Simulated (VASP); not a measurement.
# Ga2PN (P3m1) in VASP: a series of runs

Ga2PN is run at these levels: PBE; tasks: relaxation of cell and atoms, relaxation of shape and atoms at fixed volume.

All numbers are computed with VASP 6.6.1; they aren't measurements. Logs are shortened: lines on timing, memory, paths and dates and some standing lists are left out, and cuts for length are marked.

### Step 1. The cell of the first run

It takes space group P3m1 (No. 156, trigonal). The conventional cell has a = 3.494 Å, b = 3.494 Å, c = 5.834 Å, α = 90.00°, β = 90.00°, γ = 120.00°. Within 2.8 Å of Ga (site symmetry 3m) lie 3 N at 2.09 Å and 1 P at 2.35 Å. Ga (site symmetry 3m) has 1 N at 1.96 Å and 3 P at 2.25 Å within 2.6 Å. Within 3.0 Å of P (site symmetry 3m) lie 4 Ga at 2.25 to 2.35 Å. Within 2.6 Å of N (site symmetry 3m) lie 4 Ga at 1.96 to 2.09 Å.

### Step 2. Relaxation of cell and atoms, PBE, target pressure 15 GPa, at which the enthalpy is minimised

Contents of INCAR:

```
  PREC = Accurate
  ENCUT = 600
  EDIFF = 1E-7
  ISMEAR = -1
  SIGMA = 0.15
  LREAL = False
  LASPH = True
  NELM = 120
  ALGO = Normal
  ISIF = 3
  LWAVE = False
  LCHARG = False
  GGA = PE
  IBRION = 2
  NSW = 80
  EDIFFG = -0.001
  PSTRESS = 150.0
  GGA_COMPAT = False
  NELMIN = 4
```

Contents of KPOINTS:

```
regular mesh
0
Gamma
  12 12 8
```

Contents of POSCAR:

```
Ga2PN
1.0
    3.4937435671      0.0000000000      0.0000000000
   -1.7468717836      3.0256706834      0.0000000000
    0.0000000000      0.0000000000      5.8340766357
Ga P N
2 1 1
Direct
    0.0000000000      0.0000000000      0.4662483265
    0.6666666667      0.3333333333      0.0390750754
    0.0000000000      0.0000000000      0.8682637018
    0.6666666667      0.3333333333      0.3744128964
```

Potentials or basis: VASP PAW PBE potentials, release 64 (Ga_d, P, N).

Launch:

```bash
cat potpaw_PBE.64/Ga_d/POTCAR potpaw_PBE.64/P/POTCAR potpaw_PBE.64/N/POTCAR > POTCAR
mpirun -np 1 vasp_std > vasp.out
```

OUTCAR:

```text
PREC = Accurate
   ENCUT = 600
   EDIFF = 1E-7
   ISMEAR = -1
   LREAL = False
   LASPH = True
   NELM = 120
   ISIF = 3
   GGA = PE
   IBRION = 2
   NSW = 80
   EDIFFG = -0.001
   PSTRESS = 150.0
   NELMIN = 4

 ion  position               nearest neighbor table
   1  0.000  0.000  0.466-   4 2.09   4 2.09   4 2.09   3 2.35
   2  0.667  0.333  0.039-   4 1.96   3 2.25   3 2.25   3 2.25
   3  0.000  0.000  0.868-   2 2.25   2 2.25   2 2.25   1 2.35
   4  0.667  0.333  0.374-   2 1.96   1 2.09   1 2.09   1 2.09

  LATTYP: Found a hexagonal cell.
 ALAT       =     3.4937435671
 C/A-ratio  =     1.6698640079

  Lattice vectors:

 A1 = (   3.4937435671,   0.0000000000,   0.0000000000)
 A2 = (  -1.7468717836,   3.0256706834,   0.0000000000)
 A3 = (   0.0000000000,   0.0000000000,   5.8340766357)

Analysis of symmetry for initial positions (statically):
=====================================================================
 Subroutine PRICEL returns:
 Original cell was already a primitive cell.

 Routine SETGRP: Setting up the symmetry group for a
 hexagonal supercell.

 Subroutine GETGRP returns: Found  6 space group operations
 (whereof  6 operations were pure point group operations)
 out of a pool of 24 trial point group operations.

The static configuration has the point symmetry C_3v.

Analysis of symmetry for dynamics (positions and initial velocities):
=====================================================================
 Subroutine PRICEL returns:
 Original cell was already a primitive cell.

 Routine SETGRP: Setting up the symmetry group for a
 hexagonal supercell.

 Subroutine GETGRP returns: Found  6 space group operations
 (whereof  6 operations were pure point group operations)
 out of a pool of 24 trial point group operations.

The dynamic configuration has the point symmetry C_3v.

 Subroutine INISYM returns: Found  6 space group operations
 (whereof  6 operations are pure point group operations),
 and found     1 'primitive' translations

----------------------------------------------------------------------------------------

                                     Primitive cell

  volume of cell :      61.6715

  direct lattice vectors                    reciprocal lattice vectors
     3.493743567  0.000000000  0.000000000     0.286225930  0.165252617  0.000000000
    -1.746871784  3.025670683  0.000000000     0.000000000  0.330505235  0.000000000
     0.000000000  0.000000000  5.834076636     0.000000000  0.000000000  0.171406730

  length of vectors
     3.493743567  3.493743567  5.834076636     0.330505235  0.330505235  0.171406730

  position of ions in fractional coordinates (direct lattice)
     0.000000000  0.000000000  0.466248327
     0.666666667  0.333333333  0.039075075
     0.000000000  0.000000000  0.868263702
     0.666666667  0.333333333  0.374412896

  ion indices of the primitive-cell ions
   primitive index   ion index
                 1           1
                 2           2
                 3           3
                 4           4

----------------------------------------------------------------------------------------

 KPOINTS: regular mesh

Automatic generation of k-mesh.
 Grid dimensions read from file:
 generate k-points for:   12   12    8

 Generating k-lattice:

  Cartesian coordinates                     Fractional coordinates (reciprocal lattice)
     0.023852161  0.013771051  0.000000000     0.083333333  0.000000000  0.000000000
     0.000000000  0.027542103  0.000000000     0.000000000  0.083333333  0.000000000
     0.000000000  0.000000000  0.021425841     0.000000000  0.000000000  0.125000000

  Length of vectors
     0.027542103  0.027542103  0.021425841

  Shift w.r.t. Gamma in fractional coordinates (k-lattice)
     0.000000000  0.000000000  0.000000000

 Subroutine IBZKPT returns following result:
 ===========================================

 Found    131 irreducible k-points:

 Following reciprocal coordinates:
            Coordinates               Weight
  0.000000  0.000000  0.000000      1.000000
  0.083333  0.000000  0.000000      6.000000
  0.166667  0.000000  0.000000      6.000000
  0.250000  0.000000  0.000000      6.000000
  0.333333  0.000000  0.000000      6.000000
  0.416667  0.000000  0.000000      6.000000
[... 16 lines left out ...]
  0.166667  0.000000  0.125000      6.000000
  0.000000  0.166667  0.125000      6.000000
 [... further k-points ...]
   k-points           NKPTS =    131   k-points in BZ     NKDIM =    131   number of bands    NBANDS=     22
   number of dos      NEDOS =    301   number of ions     NIONS =      4
   total plane-waves  NPLWV =  37632
   dimension x,y,z NGX =    28 NGY =   28 NGZ =   48
   dimension x,y,z NGXF=    56 NGYF=   56 NGZF=   96
   ions per type =               2   1   1
   NGX,Y,Z   is equivalent  to a cutoff of  13.32, 13.32, 13.68 a.u.
   NGXF,Y,Z  is equivalent  to a cutoff of  26.65, 26.65, 27.36 a.u.
 SYSTEM =  unknown system
   PREC   = accura    normal or accurate (medium, high low for compatibility)
   ISTART =      0    job   : 0-new  1-cont  2-samecut
   ICHARG =      2    charge: 1-file 2-atom 10-const
   ISPIN  =      1    spin polarized calculation?
   LNONCOLLINEAR =      F non collinear calculations
   LSORBIT =      F    spin-orbit coupling
   LASPH  =      T    aspherical Exc in radial PAW
   ENCUT  =  600.0 eV  44.10 Ry    6.64 a.u.   6.98  6.98 11.65*2*pi/ulx,y,z
   NELM   =    120;   NELMIN=  4; NELMDL= -5     # of ELM steps
   EDIFF  = 0.1E-06   stopping-criterion for ELM
   LREAL  =      F    real-space projection
   EDIFFG = -.1E-02   stopping-criterion for IOM
   NSW    =     80    number of steps for IOM
   IBRION =      2    ionic relax: 0-MD 1-quasi-New 2-CG
   NFREE  =      1    steps in history (QN), initial steepest desc. (CG)
   ISIF   =      3    stress and relaxation
   ISYM   =      2    0-nonsym 1-usesym 2-fastsym
   POTIM  = 0.5000    time-step for ionic-motion
   TEBEG  =    0.0;   TEEND  =   0.0 temperature during run
   PSTRESS=  150.0 pullay stress
   NELECT =      36.0000    total number of electrons
   NUPDOWN=      -1.0000    fix difference up-down
   EMIN   =  10.00;   EMAX   =-10.00  energy-range for DOS
   EFERMI =   0.00;   METHOD = LEGACY
   ISMEAR =    -1;   SIGMA  =   0.15  broadening in eV -4-tet -1-fermi 0-gaus
   EFERMI_NEDOS =   21; number of points for ismear=-14 and -15
   IALGO  =     38    algorithm
   IMIX   =      4    mixing-type and parameters
     AMIX     =   0.40;   BMIX     =  1.00
     AMIX_MAG =   1.60;   BMIX_MAG =  1.00
  volume/ion in A,a.u.               =      15.42       104.05
  Fermi-wavevector in a.u.,A,eV,Ry     =   1.368193  2.585510 25.469458  1.871952
  Thomas-Fermi vector in A             =   2.494179
   LORBIT       =      0    0 simple, 1 ext, 2 COOP (PROOUT), +10 PAW based schemes
   GGA     = PE    functional components
   LHFCALC =     F    Hartree Fock is set to
   AEXX    =    0.0000 exact exchange contribution
   IVDW    =     0    specifies the selected vdW correction
   LEPSILON=     F    determine dielectric tensor
   LRPA    =     F    only Hartree local field effects (RPA)
 conjugate gradient relaxation of ions
 non-spin polarized calculation
  energy-cutoff  :      600.00
  volume of cell :       61.67
 maximum number of plane-waves:      2081
   NGX = 13   NGY = 13   NGZ = 23

--------------------------------------- Ionic step        1  -------------------------------------------

 number of electron      36.0000003 magnetization

 Free energy of the ion-electron system (eV)
  ---------------------------------------------------
  ext. energy  EPLUGINS =         0.00000000
  ---------------------------------------------------
  free energy    TOTEN  =       -20.20449831 eV

  energy without entropy =      -20.18289800  energy(sigma->0) =      -20.19369815

------------------------ aborting loop because EDIFF is reached ----------------------------------------

  FORCE on cell =-STRESS in cart. coord.  units (eV):
  Direction    XX          YY          ZZ          XY          YZ          ZX
  --------------------------------------------------------------------------------------
  -------------------------------------------------------------------------------------
  Total        1.9113593      1.9113593      1.8915403     -0.0000000      0.0000000      0.0000000
  in kB       49.6555844     49.6555844     49.1407033     -0.0000000      0.0000000      0.0000000
  external PRESSURE =    -100.5160426 kB  Pullay stress =     150.0000000 kB
[... 99 lines left out ...]
  FREE ENERGIE OF THE ION-ELECTRON SYSTEM (eV)
  ---------------------------------------------------
  free  energy   TOTEN  =       -19.9631687463 eV

  energy  without entropy=      -19.9446794166  energy(sigma->0) =      -19.95392408

  enthalpy is  TOTEN    =       -14.5662880246 eV   P V=        5.3968807217

[... ionic steps 4 to 14 ...]

--------------------------------------- Ionic step       15  -------------------------------------------

 number of electron      35.9999999 magnetization

------------------------ aborting loop because EDIFF is reached ----------------------------------------

  FORCE on cell =-STRESS in cart. coord.  units (eV):
  Direction    XX          YY          ZZ          XY          YZ          ZX
  --------------------------------------------------------------------------------------
  -------------------------------------------------------------------------------------
  Total        5.3721835      5.3721835      5.3753066     -0.0000000      0.0000000      0.0000000
  in kB      149.9067309    149.9067309    149.9938787     -0.0000000      0.0000000      0.0000000
  external PRESSURE =      -0.0642199 kB  Pullay stress =     150.0000000 kB
[... 65 lines left out ...]
  enthalpy is  TOTEN    =       -14.5719599810 eV   P V=        5.3755556172

--------------------------------------- Ionic step       17  -------------------------------------------

 number of electron      35.9999999 magnetization

 Free energy of the ion-electron system (eV)
  ---------------------------------------------------
  ext. energy  EPLUGINS =         0.00000000
  ---------------------------------------------------
  free energy    TOTEN  =       -19.94722000 eV

  energy without entropy =      -19.92713720  energy(sigma->0) =      -19.93717860

 E-fermi :   7.1643     XC(G=0): -11.0442

 val. band max:        7.1578982044   @ k =   0.0000   0.0000   0.3750
 cond. band min:       7.2094673126   @ k =   0.0000   0.0000   0.2500
 fundamental gap:      0.0515691082
 Fermi energy:         7.1642895990

 k-point     1 :       0.0000    0.0000    0.0000
  band No.  band energies     occupation
      1     -10.0885      2.00000
      2      -8.6334      2.00000
      3      -8.6190      2.00000
      4      -8.6190      2.00000
      5      -8.4815      2.00000
      6      -8.4815      2.00000
[... 574 lines left out ...]
      6      -8.4535      2.00000
[... 14 lines left out ...]
     21      11.9648      0.00000
     22      12.7347      0.00000

 [... further k-points ...]

------------------------ aborting loop because EDIFF is reached ----------------------------------------

  FORCE on cell =-STRESS in cart. coord.  units (eV):
  Direction    XX          YY          ZZ          XY          YZ          ZX
  --------------------------------------------------------------------------------------
  -------------------------------------------------------------------------------------
  Total        5.3775369      5.3775369      5.3788561     -0.0000000      0.0000000     -0.0000000
  in kB      150.0635518    150.0635518    150.1003637     -0.0000000      0.0000000     -0.0000000
  external PRESSURE =       0.0758224 kB  Pullay stress =     150.0000000 kB
[... 19 lines left out ...]
  FREE ENERGIE OF THE ION-ELECTRON SYSTEM (eV)
  ---------------------------------------------------
  free  energy   TOTEN  =       -19.9472200030 eV

  energy  without entropy=      -19.9271372048  energy(sigma->0) =      -19.93717860

  enthalpy is  TOTEN    =       -14.5719604613 eV   P V=        5.3752595417

 reached required accuracy - stopping structural energy minimisation
```

Wall time 35 min (1 thread of Oxide Virtual Turin-like, shared host); peak memory 0.32 GiB.

What came out:

* Free energy: -19.9472 eV
* Relaxed volume: 14.35 Å³/atom
* Relaxed cell: a = 3.403 Å, b = 3.403 Å, c = 5.724 Å, α = 90.00°, β = 90.00°, γ = 120.00°
* Space group after relaxing (to 0.1 Å): P3m1 (No. 156)
* Energy change on relaxing (the run minimises the enthalpy): +64.3 meV/atom
* Ionic steps: 17
* Pressure after relaxing: 15.0 GPa
* Band gap on the k mesh: zero (bands 18 and 19 overlap by 0.21 eV)

The path:
```tsv
step	energy change (eV)	largest force (eV/Å)	pressure (GPa)	volume (Å³)
1	0.0000	0.0310	4.95	61.67
2	0.8134	0.7645	29.59	53.43
3	0.2413	0.3148	14.87	57.65
4	0.2487	0.3222	15.04	57.57
5	0.2573	0.1200	15.08	57.42
6	0.2588	0.1270	15.09	57.40
7	0.2539	0.0438	14.87	57.45
8	0.2549	0.0261	14.96	57.44
9	0.2568	0.0159	14.99	57.42
10	0.2565	0.0113	14.98	57.42
11	0.2579	0.0054	15.04	57.41
12	0.2579	0.0050	15.02	57.41
13	0.2569	0.0023	14.98	57.42
14	0.2571	0.0022	15.00	57.42
15	0.2570	0.0021	14.99	57.42
16	0.2570	0.0021	14.99	57.42
17	0.2573	0.0006	15.01	57.41
```

Final structure:
```
Ga P N
1.0
     3.40317    0.00000    0.00000
    -1.70158    2.94723    0.00000
     0.00000    0.00000    5.72429
Ga P N
2 1 1
Direct
  0.00000 0.00000 0.46608
  0.66667 0.33333 0.04031
  0.00000 0.00000 0.86526
  0.66667 0.33333 0.37634
```

Caveat: the cell is relaxed towards a set pressure, so the run minimises the enthalpy, not the energy; semilocal functionals underestimate gaps, and a narrow one can read as zero.

### Step 3. Relaxation of shape and atoms at fixed volume, PBE (15.81 Å³/atom)

This run uses another cell than the first one, of 15.81 Å³/atom.

Contents of INCAR:

```
SYSTEM = Ga2PN
PREC = Accurate
ENCUT = 600
EDIFF = 1E-7
ISMEAR = -1
SIGMA = 0.15
LREAL = .FALSE.
LASPH = .TRUE.
NELM = 120
ALGO = Normal
ISIF = 4
LWAVE = .FALSE.
LCHARG = .FALSE.
GGA = PE
IBRION = 2
NSW = 80
EDIFFG = -0.001
GGA_COMPAT = .FALSE.
NELMIN = 4
```

Contents of KPOINTS:

```
Automatic mesh
0
G
  12 12 8
  0 0 0
```

Contents of POSCAR:

```
Ga2PN
1.0
    3.5284526495      0.0000000000      0.0000000000
   -1.7642263248      3.0557296305      0.0000000000
    0.0000000000      0.0000000000      5.8654477144
Ga P N
2 1 1
Direct
    0.0000000000      0.0000000000      0.4664905154
    0.6666666667      0.3333333333      0.0382779595
    0.0000000000      0.0000000000      0.8702876354
    0.6666666667      0.3333333333      0.3729438898
```

Potentials or basis: VASP PAW PBE potentials, release 64 (Ga_d, P, N).

Launch:

```bash
cat potpaw_PBE.64/Ga_d/POTCAR potpaw_PBE.64/P/POTCAR potpaw_PBE.64/N/POTCAR > POTCAR
mpirun -np 1 vasp_std > vasp.out
```

Wall time 14 min (1 thread of Oxide Virtual Turin-like, shared host); peak memory 0.32 GiB.

The run converged. Its results:

- Free energy: -20.2400 eV
- Energy gained by relaxing: 0.1 meV/atom
- Ionic steps: 7
- Pressure after relaxing: 2.1 GPa
- Band gap on the k mesh: zero (bands 18 and 19 overlap by 0.18 eV)

Step by step:
```tsv
step	energy change (eV)	largest force (eV/Å)	pressure (GPa)	volume (Å³)
1	0.0000	0.0739	2.19	63.24
2	-0.0003	0.0252	2.12	63.24
3	-0.0003	0.0249	2.11	63.24
4	-0.0003	0.0080	2.09	63.24
5	-0.0003	0.0036	2.10	63.24
6	-0.0003	0.0010	2.10	63.24
7	-0.0003	0.0007	2.10	63.24
```

Final structure:
```yaml
crystal:
  lattice:
    - [3.52672, 0.00000, 0.00000]
    - [-1.76336, 3.05422, 0.00000]
    - [0.00000, 0.00000, 5.87123]
  atoms:
    - { symbol: Ga, position: [0.00000, 0.00000, 0.46662] }
    - { symbol: Ga, position: [0.66667, 0.33333, 0.03831] }
    - { symbol: P, position: [0.00000, 0.00000, 0.86954] }
    - { symbol: N, position: [0.66667, 0.33333, 0.37353] }
```

Levels at points of the mesh, in eV from the Fermi level:
```csv
k point,band 14,band 15,band 16,band 17,band 18,band 19,band 20,band 21,band 22
"(0.00, 0.00, 0.00)",-2.73,-2.73,-1.52,-1.17,0.09,0.09,3.74,4.88,4.88
"(0.50, 0.00, 0.00)",-6.30,-5.16,-3.90,-3.38,-1.48,1.44,2.72,3.22,5.47
"(0.00, 0.00, 0.50)",-4.85,-2.66,-2.66,-0.05,-0.05,0.68,3.33,4.56,5.16
"(0.50, 0.00, 0.50)",-7.31,-3.71,-3.46,-2.71,-1.87,1.02,2.26,3.13,3.84
```

Caveat: semilocal functionals underestimate gaps, and a narrow one can read as zero.

The gap in the log of VASP goes by the Fermi energy; the results here count the filled bands.